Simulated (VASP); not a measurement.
# Ga4Sb3As (P3m1) in VASP: further runs

The runs below take Ga4Sb3As through single point, relaxation of cell and atoms, with PBE, r2SCAN.

Program: VASP 6.6.1. These are calculated values, not measurements. Logs are shortened: lines on timing, memory, paths and dates and some standing lists are left out, and cuts for length are marked.

## 1. The cell of the first run

Symmetry: P3m1, No. 156, trigonal system. Conventional cell: a = 4.307 Å, b = 4.307 Å, c = 14.156 Å, α = 90.00°, β = 90.00°, γ = 120.00°. As (site symmetry 3m) has 4 Ga at 2.50 to 2.59 Å within 3.3 Å. Within 3.5 Å of Sb (site symmetry 3m) lie 4 Ga at 2.66 to 2.69 Å. Sb (site symmetry 3m) has 4 Ga at 2.66 to 2.68 Å within 3.5 Å. Within 3.5 Å of Sb (site symmetry 3m) lie 4 Ga at 2.66 to 2.71 Å. Ga (site symmetry 3m) has 1 As at 2.50 Å and 3 Sb at 2.66 Å within 3.3 Å. Ga (site symmetry 3m) has 4 Sb at 2.66 to 2.69 Å within 3.5 Å. Ga (site symmetry 3m) has 4 Sb at 2.66 to 2.68 Å within 3.5 Å. Ga (site symmetry 3m) has 3 As at 2.59 Å and 1 Sb at 2.71 Å within 3.4 Å.

## 2. Single point, PBE

INCAR reads:

```
PREC = Accurate
ENCUT = 520
EDIFF = 1E-6
ISMEAR = -1
SIGMA = 0.02
LREAL = False
LASPH = True
NELM = 60
ALGO = Normal
ISIF = 2
LWAVE = False
LCHARG = True
GGA = PE
LELF = True
LVHAR = True
NBANDS = 46
```

KPOINTS reads:

```
regular mesh
0
Gamma
  6 6 2
```

POSCAR reads:

```
Ga4Sb3As
1.0
    4.3067577112      0.0000000000      0.0000000000
   -2.1533788556      3.7297615858      0.0000000000
    0.0000000000      0.0000000000     14.1557880015
As Sb Ga
1 3 4
Direct
    0.6666666667      0.3333333333      0.0001139819
    0.6666666667      0.3333333333      0.4996355127
    0.3333333333      0.6666666667      0.7560211921
    0.3333333333      0.6666666667      0.2431944255
    0.6666666667      0.3333333333      0.8232118151
    0.6666666667      0.3333333333      0.3095527889
    0.3333333333      0.6666666667      0.5664337877
    0.3333333333      0.6666666667      0.0518364960
```

Potentials or basis: VASP PAW PBE potentials, release 64 (As, Sb, Ga_d).

The run is started by

```bash
> cat potpaw_PBE.64/As/POTCAR potpaw_PBE.64/Sb/POTCAR potpaw_PBE.64/Ga_d/POTCAR > POTCAR
> mpirun -np 1 vasp_std > vasp.out
```

OUTCAR:

```text
PREC = Accurate
   ENCUT = 520
   EDIFF = 1E-6
   ISMEAR = -1
   LREAL = False
   LASPH = True
   NELM = 60
   ISIF = 2
   GGA = PE

 ion  position               nearest neighbor table
   1  0.667  0.333  0.000-   5 2.50   8 2.59   8 2.59   8 2.59
   2  0.667  0.333  0.500-   7 2.66   7 2.66   7 2.66   6 2.69
   3  0.333  0.667  0.756-   5 2.66   5 2.66   5 2.66   7 2.68
   4  0.333  0.667  0.243-   6 2.66   6 2.66   6 2.66   8 2.71
   5  0.667  0.333  0.823-   1 2.50   3 2.66   3 2.66   3 2.66
   6  0.667  0.333  0.310-   4 2.66   4 2.66   4 2.66   2 2.69
   7  0.333  0.667  0.566-   2 2.66   2 2.66   2 2.66   3 2.68
   8  0.333  0.667  0.052-   1 2.59   1 2.59   1 2.59   4 2.71

  LATTYP: Found a hexagonal cell.
 ALAT       =     4.3067577112
 C/A-ratio  =     3.2868781925

  Lattice vectors:

 A1 = (   4.3067577112,   0.0000000000,   0.0000000000)
 A2 = (  -2.1533788556,   3.7297615858,   0.0000000000)
 A3 = (   0.0000000000,   0.0000000000,  14.1557880015)

Analysis of symmetry for initial positions (statically):
=====================================================================
 Subroutine PRICEL returns:
 Original cell was already a primitive cell.

 Routine SETGRP: Setting up the symmetry group for a
 hexagonal supercell.

 Subroutine GETGRP returns: Found  6 space group operations
 (whereof  6 operations were pure point group operations)
 out of a pool of 24 trial point group operations.

The static configuration has the point symmetry C_3v.

Analysis of symmetry for dynamics (positions and initial velocities):
=====================================================================
 Subroutine PRICEL returns:
 Original cell was already a primitive cell.

 Routine SETGRP: Setting up the symmetry group for a
 hexagonal supercell.

 Subroutine GETGRP returns: Found  6 space group operations
 (whereof  6 operations were pure point group operations)
 out of a pool of 24 trial point group operations.

The dynamic configuration has the point symmetry C_3v.

 Subroutine INISYM returns: Found  6 space group operations
 (whereof  6 operations are pure point group operations),
 and found     1 'primitive' translations

[... 95 lines left out ...]
   EDIFF  = 0.1E-05   stopping-criterion for ELM
   LREAL  =      F    real-space projection
   EDIFFG = 0.1E-04   stopping-criterion for IOM
   NSW    =      0    number of steps for IOM
   IBRION =     -1    ionic relax: 0-MD 1-quasi-New 2-CG
   NFREE  =      0    steps in history (QN), initial steepest desc. (CG)
   ISIF   =      2    stress and relaxation
   ISYM   =      2    0-nonsym 1-usesym 2-fastsym
   POTIM  = 0.5000    time-step for ionic-motion
   TEBEG  =    0.0;   TEEND  =   0.0 temperature during run
   PSTRESS=    0.0 pullay stress
   NELECT =      72.0000    total number of electrons
   NUPDOWN=      -1.0000    fix difference up-down
   EMIN   =  10.00;   EMAX   =-10.00  energy-range for DOS
   EFERMI =   0.00;   METHOD = LEGACY
   ISMEAR =    -1;   SIGMA  =   0.02  broadening in eV -4-tet -1-fermi 0-gaus
   EFERMI_NEDOS =   21; number of points for ismear=-14 and -15
   IALGO  =     38    algorithm
   IMIX   =      4    mixing-type and parameters
     AMIX     =   0.40;   BMIX     =  1.00
     AMIX_MAG =   1.60;   BMIX_MAG =  1.00
  volume/ion in A,a.u.               =      28.42       191.81
  Fermi-wavevector in a.u.,A,eV,Ry     =   1.115828  2.108609 16.940226  1.245071
  Thomas-Fermi vector in A             =   2.252436
   LORBIT       =      0    0 simple, 1 ext, 2 COOP (PROOUT), +10 PAW based schemes
   GGA     = PE    functional components
   LHFCALC =     F    Hartree Fock is set to
   AEXX    =    0.0000 exact exchange contribution
   IVDW    =     0    specifies the selected vdW correction
   LEPSILON=     F    determine dielectric tensor
   LRPA    =     F    only Hartree local field effects (RPA)
 non-spin polarized calculation
  energy-cutoff  :      520.00
  volume of cell :      227.39
 maximum number of plane-waves:      6162
   NGX = 17   NGY = 17   NGZ = 53

 number of electron      72.0000020 magnetization

 Free energy of the ion-electron system (eV)
  ---------------------------------------------------
  ext. energy  EPLUGINS =         0.00000000
  ---------------------------------------------------
  free energy    TOTEN  =       -30.06675656 eV

  energy without entropy =      -30.06642416  energy(sigma->0) =      -30.06659036

 E-fermi :   4.3453     XC(G=0):  -8.9861

 val. band max:        4.2785623676   @ k =   0.0000   0.0000   0.5000
 cond. band min:       4.4120086636   @ k =   0.0000   0.0000   0.0000
 fundamental gap:      0.1334462961
 Fermi energy:         4.3452866673

 k-point     1 :       0.0000    0.0000    0.0000
  band No.  band energies     occupation
      1     -10.8567      2.00000
      2     -10.8260      2.00000
      3     -10.8260      2.00000
      4     -10.7902      2.00000
      5     -10.7902      2.00000
      6     -10.6908      2.00000
[... 675 lines left out ...]
     45       9.7468      0.00000
     46       9.7536      0.00000

------------------------ aborting loop because EDIFF is reached ----------------------------------------

  FORCE on cell =-STRESS in cart. coord.  units (eV):
  Direction    XX          YY          ZZ          XY          YZ          ZX
  --------------------------------------------------------------------------------------
  -------------------------------------------------------------------------------------
  Total        0.1076046      0.1076046      0.1223546      0.0000000      0.0000000     -0.0000000
  in kB        0.7581862      0.7581862      0.8621156      0.0000000      0.0000000     -0.0000000
  external PRESSURE =       0.7928293 kB  Pullay stress =       0.0000000 kB

 VOLUME and BASIS-vectors are now :
 -----------------------------------------------------------------------------
  energy-cutoff  :      520.00
  volume of cell :      227.39
      direct lattice vectors                 reciprocal lattice vectors
     4.306757711  0.000000000  0.000000000     0.232193234  0.134056826  0.000000000
    -2.153378856  3.729761586  0.000000000     0.000000000  0.268113652  0.000000000
     0.000000000  0.000000000 14.155788001     0.000000000  0.000000000  0.070642482

 POSITION                                       TOTAL-FORCE (eV/Angst)
 -----------------------------------------------------------------------------------
      2.15338      1.24325      0.00161         0.000000     -0.000000      0.002472
      2.15338      1.24325      7.07273         0.000000      0.000000     -0.000015
     -0.00000      2.48651     10.70208         0.000000      0.000000     -0.001057
     -0.00000      2.48651      3.44261         0.000000      0.000000     -0.000195
      2.15338      1.24325     11.65321         0.000000      0.000000     -0.003896
      2.15338      1.24325      4.38196        -0.000000      0.000000      0.000841
     -0.00000      2.48651      8.01832        -0.000000      0.000000     -0.000482
     -0.00000      2.48651      0.73379         0.000000      0.000000      0.002332
 -----------------------------------------------------------------------------------
    total drift:                                0.000001     -0.000001      0.000861

  FREE ENERGIE OF THE ION-ELECTRON SYSTEM (eV)
  ---------------------------------------------------
  free  energy   TOTEN  =       -30.0667565607 eV

  energy  without entropy=      -30.0664241570  energy(sigma->0) =      -30.06659036
```

stdout:

```text
POSCAR found type information on POSCAR AsSbGa
 POSCAR found :  3 types and       8 ions
 scaLAPACK will be used
 LDA part: xc-table for (Slater+PW92), standard interpolation
 POSCAR, INCAR and KPOINTS ok, starting setup
 FFT: planning ... GRIDC
 FFT: planning ... GRID_SOFT
 FFT: planning ... GRID
 WAVECAR not read
 entering main loop
```

It took 1.7 min on 1 thread of Intel Xeon 6975P-C (Granite Rapids), shared host; peak memory 0.39 GiB.

What came out:

- Free energy: -30.0668 eV
- Pressure: 0.1 GPa
- Largest force: 0.004 eV/Å
- Band gap on the k mesh: zero (bands 36 and 37 overlap by 0.13 eV)

Forces on the atoms (eV/Å):
```
As   0.000  0.000  0.002
Sb   0.000  0.000  0.000
Sb   0.000  0.000 -0.001
Sb   0.000  0.000  0.000
Ga   0.000  0.000 -0.004
Ga   0.000  0.000  0.001
Ga   0.000  0.000  0.000
Ga   0.000  0.000  0.002
```

Caveat: semilocal functionals underestimate gaps, and a narrow one can read as zero; spin-orbit coupling is left out, which moves the levels of the heavy elements.

## 3. Single point, r2SCAN

This run uses another cell than the first one, of 27.33 Å³/atom.

POSCAR reads:

```
Ga4Sb3As
1.0
    4.2488311712      0.0000000000      0.0000000000
   -2.1244155856      3.6795957307      0.0000000000
    0.0000000000      0.0000000000     13.9869289152
As Sb Ga
1 3 4
Direct
    0.6666666667      0.3333333333     -0.0001440146
    0.6666666667      0.3333333333      0.4995880809
    0.3333333333      0.6666666667      0.7559249690
    0.3333333333      0.6666666667      0.2431665283
    0.6666666667      0.3333333333      0.8232449165
    0.6666666667      0.3333333333      0.3096943682
    0.3333333333      0.6666666667      0.5664492432
    0.3333333333      0.6666666667      0.0520759084
```

INCAR.step1 reads:

```
SYSTEM = Ga4Sb3As
PREC     = Accurate       ! precision mode
ENCUT    = 520            ! plane-wave cutoff, eV
ISMEAR   = -1             ! smearing method
SIGMA    = 0.02           ! smearing width, eV
LREAL    = .FALSE.        ! projectors in reciprocal space
LASPH    = .TRUE.         ! aspherical terms in the spheres
NELM     = 60             ! most SCF steps
NBANDS   = 46             ! bands
GGA      = PE             ! functional
ALGO     = Normal         ! electronic algorithm
EDIFF    = 1E-4           ! SCF threshold, eV
LWAVE    = .TRUE.         ! write WAVECAR
LCHARG   = .FALSE.        ! write CHGCAR
```

INCAR.step2 reads:

```
SYSTEM = Ga4Sb3As
PREC     = Accurate       ! precision mode
ENCUT    = 520            ! plane-wave cutoff, eV
EDIFF    = 1E-6           ! SCF threshold, eV
ISMEAR   = -1             ! smearing method
SIGMA    = 0.02           ! smearing width, eV
LREAL    = .FALSE.        ! projectors in reciprocal space
LASPH    = .TRUE.         ! aspherical terms in the spheres
NELM     = 60             ! most SCF steps
ALGO     = Normal         ! electronic algorithm
ISIF     = 2              ! what is computed and relaxed
LWAVE    = .FALSE.        ! write WAVECAR
LCHARG   = .TRUE.         ! write CHGCAR
METAGGA  = R2SCAN         ! meta-GGA
LMIXTAU  = .TRUE.       
LELF     = .TRUE.         ! ELF
LVHAR    = .TRUE.       
NBANDS   = 46             ! bands
ISTART   = 1
```

KPOINTS reads:

```
Automatic mesh
0
G
  6 6 2
  0 0 0
```

Potentials or basis: VASP PAW PBE potentials, release 64 (As, Sb, Ga_d).

The run is started by

```bash
> cat potpaw_PBE.64/As/POTCAR potpaw_PBE.64/Sb/POTCAR potpaw_PBE.64/Ga_d/POTCAR > POTCAR
> cp INCAR.step1 INCAR
> mpirun -np 1 vasp_std > vasp.out
> cp INCAR.step2 INCAR
> mpirun -np 1 vasp_std > vasp.out
```

Wall time 4 min (1 thread of Intel Xeon 6975P-C (Granite Rapids), shared host); peak memory 0.43 GiB.

It converged, with:

| Quantity | Value |
| --- | --- |
| Free energy | -139.5033 eV |
| Pressure | 0.1 GPa |
| Largest force | 0.014 eV/Å |
| Band gap on the k mesh | zero (bands 36 and 37 overlap by 0.05 eV) |

Forces in eV/Å, atoms in the order of the input:
```
As   0.000  0.000  0.006
Sb   0.000  0.000 -0.003
Sb   0.000  0.000 -0.002
Sb   0.000  0.000 -0.004
Ga   0.000  0.000  0.009
Ga   0.000  0.000  0.011
Ga   0.000  0.000 -0.004
Ga   0.000  0.000 -0.014
```

Levels at points of the mesh, in eV from the Fermi level:
| k point | band 32 | band 33 | band 34 | band 35 | band 36 | band 37 | band 38 | band 39 | band 40 | band 41 |
| --- | --- | --- | --- | --- | --- | --- | --- | --- | --- | --- |
| (0.00, 0.00, 0.00) | -0.61 | -0.61 | -0.42 | -0.32 | 0.03 | 0.03 | 0.81 | 1.21 | 1.48 | 2.85 |
| (0.50, 0.00, 0.00) | -2.41 | -2.33 | -2.26 | -2.07 | -1.32 | 0.78 | 1.05 | 1.10 | 1.97 | 2.58 |
| (0.00, 0.00, 0.50) | -1.03 | -0.37 | -0.37 | -0.11 | -0.11 | -0.01 | 0.97 | 1.54 | 1.91 | 3.09 |
| (0.50, 0.00, 0.50) | -2.53 | -2.18 | -2.01 | -1.72 | -1.53 | 0.79 | 1.13 | 1.22 | 1.29 | 3.19 |

Caveat: semilocal functionals underestimate gaps, and a narrow one can read as zero; the PAW data sets were made with another functional, which shifts forces and pressure a little; spin-orbit coupling is left out, which moves the levels of the heavy elements.

(Continued in part 2 of 2.)

The gap in the log of VASP goes by the Fermi energy; the results here count the filled bands.